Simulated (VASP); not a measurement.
# W in VASP: single point with r2SCAN

Aim: the single point of W with r2SCAN.

Program: VASP 6.6.1. These are calculated values, not measurements. Logs are shortened: lines on timing, memory, paths and dates and some standing lists are left out, and cuts for length are marked.

### Step 1. The cell of the first run

The cell holds a slab with vacuum, 5 atoms: a = 2.732 Å, b = 2.732 Å, c = 23.922 Å, α = 90.00°, β = 90.00°, γ = 109.47°.

### Step 2. Single point, r2SCAN

Contents of POSCAR:

```
W
1.0
    2.7317561333      0.0000000000      0.0000000000
   -0.9105853778      2.5755243819      0.0000000000
    0.0000000000      0.0000000000     23.9218781711
W
5
Direct
    0.5000000000      0.5000000000      0.3135205332
    0.0000000000      0.0000000000      0.4067602666
    0.5000000000      0.5000000000      0.5000000000
    0.0000000000      0.0000000000      0.5932397334
    0.5000000000      0.5000000000      0.6864794668
```

Contents of INCAR.step1:

```
ALGO = Normal ; DIPOL = 0.5 0.5 0.500
EDIFF = 1E-4 ; ENCUT = 520
GGA = PE ; IDIPOL = 3
ISMEAR = 0 ; LASPH = True
LCHARG = False ; LDIPOL = True
LREAL = False ; LWAVE = True
NBANDS = 43 ; NELM = 60
PREC = Accurate ; SIGMA = 0.1
```

Contents of INCAR.step2:

```
ALGO = Normal ; DIPOL = 0.5 0.5 0.500
EDIFF = 1E-6 ; ENCUT = 520
IDIPOL = 3 ; ISIF = 2
ISMEAR = 0 ; ISTART = 1
LASPH = True ; LCHARG = False
LDIPOL = True ; LMIXTAU = True
LREAL = False ; LWAVE = False
METAGGA = R2SCAN ; NBANDS = 43
NELM = 60 ; PREC = Accurate
SIGMA = 0.1
```

Contents of KPOINTS:

```
k-points
0
Gamma
  13 13 1
```

Potentials or basis: VASP PAW PBE potentials, release 64 (W_sv).

On the command line:

```
> cat potpaw_PBE.64/W_sv/POTCAR > POTCAR
> cp INCAR.step1 INCAR
> mpirun -np 1 vasp_std > vasp.out
> cp INCAR.step2 INCAR
> mpirun -np 1 vasp_std > vasp.out
```

OUTCAR:

```text
EDIFF = 1E-6
   ENCUT = 520
   ISIF = 2
   ISMEAR = 0
   ISTART = 1
   LASPH = True
   LREAL = False
   METAGGA = R2SCAN
   NELM = 60
   PREC = Accurate

 ion  position               nearest neighbor table
   1  0.500  0.500  0.314-   2 2.73   2 2.73   2 3.15   2 3.15
   2  0.000  0.000  0.407-   3 2.73   3 2.73   1 2.73   1 2.73   3 3.15   3 3.15   1 3.15   1 3.15

   3  0.500  0.500  0.500-   2 2.73   4 2.73   2 2.73   4 2.73   2 3.15   4 3.15   2 3.15   4 3.15

   4  0.000  0.000  0.593-   3 2.73   3 2.73   5 2.73   5 2.73   3 3.15   3 3.15   5 3.15   5 3.15

   5  0.500  0.500  0.686-   4 2.73   4 2.73   4 3.15   4 3.15

  LATTYP: Found a base centered orthorhombic cell.
 ALAT       =     3.1543602778
 B/A-ratio  =     1.4142135624
 C/A-ratio  =     7.5837494972

  Lattice vectors:

 A1 = (   2.7317561333,   0.0000000000,   0.0000000000)
 A2 = (  -0.9105853778,   2.5755243819,   0.0000000000)
 A3 = (   0.0000000000,   0.0000000000,  23.9218781711)

Analysis of symmetry for initial positions (statically):
=====================================================================
 Subroutine PRICEL returns:
 Original cell was already a primitive cell.

 Routine SETGRP: Setting up the symmetry group for a
 base centered orthorhombic supercell.

 Subroutine GETGRP returns: Found  8 space group operations
 (whereof  8 operations were pure point group operations)
 out of a pool of  8 trial point group operations.

The static configuration has the point symmetry D_2h.

Analysis of symmetry for dynamics (positions and initial velocities):
=====================================================================
 Subroutine PRICEL returns:
 Original cell was already a primitive cell.

 Routine SETGRP: Setting up the symmetry group for a
 base centered orthorhombic supercell.

 Subroutine GETGRP returns: Found  8 space group operations
 (whereof  8 operations were pure point group operations)
 out of a pool of  8 trial point group operations.

The dynamic configuration has the point symmetry D_2h.

 Subroutine INISYM returns: Found  8 space group operations
 (whereof  8 operations are pure point group operations),
 and found     1 'primitive' translations

----------------------------------------------------------------------------------------

                                     Primitive cell

  volume of cell :     168.3073

  direct lattice vectors                    reciprocal lattice vectors
     2.731756133  0.000000000  0.000000000     0.366064887  0.129423482  0.000000000
    -0.910585378  2.575524382  0.000000000     0.000000000  0.388270446  0.000000000
     0.000000000  0.000000000 23.921878171     0.000000000  0.000000000  0.041802738

  length of vectors
     2.731756133  2.731756133 23.921878171     0.388270446  0.388270446  0.041802738

  position of ions in fractional coordinates (direct lattice)
     0.500000000  0.500000000  0.313520533
     0.000000000  0.000000000  0.406760267
     0.500000000  0.500000000  0.500000000
     0.000000000  0.000000000  0.593239733
     0.500000000  0.500000000  0.686479467

  ion indices of the primitive-cell ions
   primitive index   ion index
                 1           1
                 2           2
                 3           3
                 4           4
                 5           5

----------------------------------------------------------------------------------------

 KPOINTS: k-points

Automatic generation of k-mesh.
 Grid dimensions read from file:
 generate k-points for:   13   13    1

 Generating k-lattice:

  Cartesian coordinates                     Fractional coordinates (reciprocal lattice)
     0.028158837  0.009955652  0.000000000     0.076923077 -0.000000000  0.000000000
     0.000000000  0.029866957  0.000000000     0.000000000  0.076923077  0.000000000
     0.000000000  0.000000000  0.041802738     0.000000000  0.000000000  1.000000000

  Length of vectors
     0.029866957  0.029866957  0.041802738

  Shift w.r.t. Gamma in fractional coordinates (k-lattice)
     0.000000000  0.000000000  0.000000000

 Subroutine IBZKPT returns following result:
 ===========================================

 Found     49 irreducible k-points:

 Following reciprocal coordinates:
            Coordinates               Weight
  0.000000  0.000000  0.000000      1.000000
  0.076923  0.000000  0.000000      4.000000
  0.153846  0.000000  0.000000      4.000000
  0.230769  0.000000  0.000000      4.000000
  0.307692  0.000000  0.000000      4.000000
  0.384615  0.000000  0.000000      4.000000
[... 16 lines left out ...]
  0.384615  0.153846  0.000000      4.000000
  0.461538  0.153846  0.000000      4.000000
 [... further k-points ...]
   k-points           NKPTS =     49   k-points in BZ     NKDIM =     49   number of bands    NBANDS=     43
   number of dos      NEDOS =    301   number of ions     NIONS =      5
   total plane-waves  NPLWV =  72000
   dimension x,y,z NGX =    20 NGY =   20 NGZ =  180
   dimension x,y,z NGXF=    40 NGYF=   40 NGZF=  360
   ions per type =               5
   NGX,Y,Z   is equivalent  to a cutoff of  12.17, 12.17, 12.51 a.u.
   NGXF,Y,Z  is equivalent  to a cutoff of  24.34, 24.34, 25.02 a.u.
 SYSTEM =  unknown system
   PREC   = accura    normal or accurate (medium, high low for compatibility)
   ISTART =      1    job   : 0-new  1-cont  2-samecut
   ICHARG =      0    charge: 1-file 2-atom 10-const
   ISPIN  =      1    spin polarized calculation?
   LNONCOLLINEAR =      F non collinear calculations
   LSORBIT =      F    spin-orbit coupling
   LASPH  =      T    aspherical Exc in radial PAW
   ENCUT  =  520.0 eV  38.22 Ry    6.18 a.u.   5.08  5.08 44.48*2*pi/ulx,y,z
   NELM   =     60;   NELMIN=  2; NELMDL=  0     # of ELM steps
   EDIFF  = 0.1E-05   stopping-criterion for ELM
   LREAL  =      F    real-space projection
   EDIFFG = 0.1E-04   stopping-criterion for IOM
   NSW    =      0    number of steps for IOM
   IBRION =     -1    ionic relax: 0-MD 1-quasi-New 2-CG
   NFREE  =      0    steps in history (QN), initial steepest desc. (CG)
   ISIF   =      2    stress and relaxation
   ISYM   =      2    0-nonsym 1-usesym 2-fastsym
   POTIM  = 0.5000    time-step for ionic-motion
   TEBEG  =    0.0;   TEEND  =   0.0 temperature during run
   PSTRESS=    0.0 pullay stress
   NELECT =      70.0000    total number of electrons
   NUPDOWN=      -1.0000    fix difference up-down
   EMIN   =  10.00;   EMAX   =-10.00  energy-range for DOS
   EFERMI =   0.00;   METHOD = LEGACY
   ISMEAR =     0;   SIGMA  =   0.10  broadening in eV -4-tet -1-fermi 0-gaus
   EFERMI_NEDOS =   21; number of points for ismear=-14 and -15
   IALGO  =     38    algorithm
   IMIX   =      4    mixing-type and parameters
     AMIX     =   0.40;   BMIX     =  1.00
     AMIX_MAG =   1.60;   BMIX_MAG =  1.00
  volume/ion in A,a.u.               =      33.66       227.16
  Fermi-wavevector in a.u.,A,eV,Ry     =   1.222006  2.309256 20.317551  1.493298
  Thomas-Fermi vector in A             =   2.357168
   LORBIT       =      0    0 simple, 1 ext, 2 COOP (PROOUT), +10 PAW based schemes
   METAGGA = R2SCAN    functional components
   LHFCALC =     F    Hartree Fock is set to
   AEXX    =    0.0000 exact exchange contribution
   IVDW    =     0    specifies the selected vdW correction
   LEPSILON=     F    determine dielectric tensor
   LRPA    =     F    only Hartree local field effects (RPA)
 non-spin polarized calculation
 Gauss-broadening in eV      SIGMA  =   0.10
  energy-cutoff  :      520.00
  volume of cell :      168.31
 maximum number of plane-waves:      4582
   NGX = 11   NGY = 11   NGZ = 89

 number of electron      70.0000017 magnetization

 dipolmoment           0.000000      0.000000     -0.000000 electrons x Angstroem

 Free energy of the ion-electron system (eV)
  ---------------------------------------------------
  ext. energy  EPLUGINS =         0.00000000
  ---------------------------------------------------
  free energy    TOTEN  =      -253.63660337 eV

  energy without entropy =     -253.62117737  energy(sigma->0) =     -253.62889037

 E-fermi :   2.7696     XC(G=0):  -7.8463

 val. band max:        2.7655858668   @ k =   0.3077   0.1538   0.0000
 cond. band min:       2.7778910362   @ k =  -0.2308   0.1538   0.0000
 fundamental gap:      0.0123051694
 Fermi energy:         2.7695681157

 k-point     1 :       0.0000    0.0000    0.0000
  band No.  band energies     occupation
      1     -73.3806      2.00000
      2     -73.3472      2.00000
      3     -73.2588      2.00000
      4     -73.1615      2.00000
      5     -73.1601      2.00000
      6     -37.5425      2.00000
[... 35 lines left out ...]
     42       5.0248      0.00000
     43       5.3235      0.00000

 k-point     2 :       0.0769    0.0000    0.0000
  band No.  band energies     occupation
      1     -73.3744      2.00000
      2     -73.3422      2.00000
      3     -73.2553      2.00000
      4     -73.1575      2.00000
      5     -73.1563      2.00000
      6     -37.5210      2.00000
[... 35 lines left out ...]
     42       4.9383      0.00000
     43       5.1499      0.00000

 k-point     3 :       0.1538    0.0000    0.0000
  band No.  band energies     occupation
      1     -73.3569      2.00000
      2     -73.3283      2.00000
      3     -73.2460      2.00000
      4     -73.1465      2.00000
      5     -73.1457      2.00000
      6     -37.4602      2.00000
[... 35 lines left out ...]
     42       4.8367      0.00000
     43       5.1400      0.00000

 k-point     4 :       0.2308    0.0000    0.0000
  band No.  band energies     occupation
      1     -73.3315      2.00000
      2     -73.3086      2.00000
      3     -73.2337      2.00000
      4     -73.1310      2.00000
      5     -73.1306      2.00000
      6     -37.3765      2.00000
[... 863 lines left out ...]
     42       6.0781      0.00000
     43       6.1809      0.00000

 k-point    23 :       0.3846    0.1538    0.0000
  band No.  band energies     occupation
      1     -73.2529      2.00000
      2     -73.2529      2.00000
      3     -73.2055      2.00000
      4     -73.0864      2.00000
      5     -73.0864      2.00000
      6     -37.5100      2.00000
[... 35 lines left out ...]
     42       5.9890      0.00000
     43       6.3237      0.00000

 k-point    24 :       0.4615    0.1538    0.0000
  band No.  band energies     occupation
      1     -73.2501      2.00000
      2     -73.2469      2.00000
      3     -73.1958      2.00000
      4     -73.0796      2.00000
      5     -73.0796      2.00000
      6     -37.5583      2.00000
[... 35 lines left out ...]
     42       5.9572      0.00000
     43       6.3032      0.00000

 [... further k-points ...]

------------------------ aborting loop because EDIFF is reached ----------------------------------------

 vacuum level on the upper side and lower side of the slab       (xc-potential included)         0.032         0.032

  FORCE on cell =-STRESS in cart. coord.  units (eV):
  Direction    XX          YY          ZZ          XY          YZ          ZX
  --------------------------------------------------------------------------------------
  -------------------------------------------------------------------------------------
  Total       -2.8495109     -3.2597348     -0.8693723     -0.5801442      0.0000000      0.0000000
  in kB      -27.1255180    -31.0305868     -8.2758676     -5.5226013      0.0000000      0.0000000
  external PRESSURE =     -22.1439908 kB  Pullay stress =       0.0000000 kB

 VOLUME and BASIS-vectors are now :
 -----------------------------------------------------------------------------
  energy-cutoff  :      520.00
  volume of cell :      168.31
      direct lattice vectors                 reciprocal lattice vectors
     2.731756133  0.000000000  0.000000000     0.366064887  0.129423482  0.000000000
    -0.910585378  2.575524382  0.000000000     0.000000000  0.388270446  0.000000000
     0.000000000  0.000000000 23.921878171     0.000000000  0.000000000  0.041802738

 POSITION                                       TOTAL-FORCE (eV/Angst)
 -----------------------------------------------------------------------------------
      0.91059      1.28776      7.50000        -0.000000     -0.000000      0.460032
      0.00000      0.00000      9.73047         0.000000      0.000000     -0.739622
      0.91059      1.28776     11.96094         0.000000      0.000000      0.000000
      0.00000      0.00000     14.19141         0.000000     -0.000000      0.739622
      0.91059      1.28776     16.42188        -0.000000      0.000000     -0.460032
 -----------------------------------------------------------------------------------
    total drift:                               -0.000000      0.000000     -0.000000

  FREE ENERGIE OF THE ION-ELECTRON SYSTEM (eV)
  ---------------------------------------------------
  free  energy   TOTEN  =      -253.6366033679 eV

  energy  without entropy=     -253.6211773675  energy(sigma->0) =     -253.62889037

 vacuum level on the upper side and lower side of the slab         7.724         7.724
```

Run time: 39 min. Hardware: 1 thread of AMD EPYC (Zen 3), shared host; peak memory 0.41 GiB.

Results:

```
Free energy            : -253.6366 eV
Largest force          : 0.740 eV/Å
Band gap on the k mesh : zero (bands 35 and 36 overlap by 1.93 eV)
```

Forces in eV/Å, atoms in the order of the input:
```
W    0.000  0.000  0.460
W    0.000  0.000 -0.740
W    0.000  0.000  0.000
W    0.000  0.000  0.740
W    0.000  0.000 -0.460
```

Levels at points of the mesh, in eV from the Fermi level:
```tsv
k point	band 32	band 33	band 34	band 35	band 36	band 37	band 38	band 39
(0.00, 0.00, 0.00)	-1.47	-1.32	-1.31	-0.94	-0.25	0.24	0.45	1.88
```

Caveat: the PAW data sets were made with another functional, which shifts forces and pressure a little; spin-orbit coupling is left out, which moves the levels of the heavy elements.
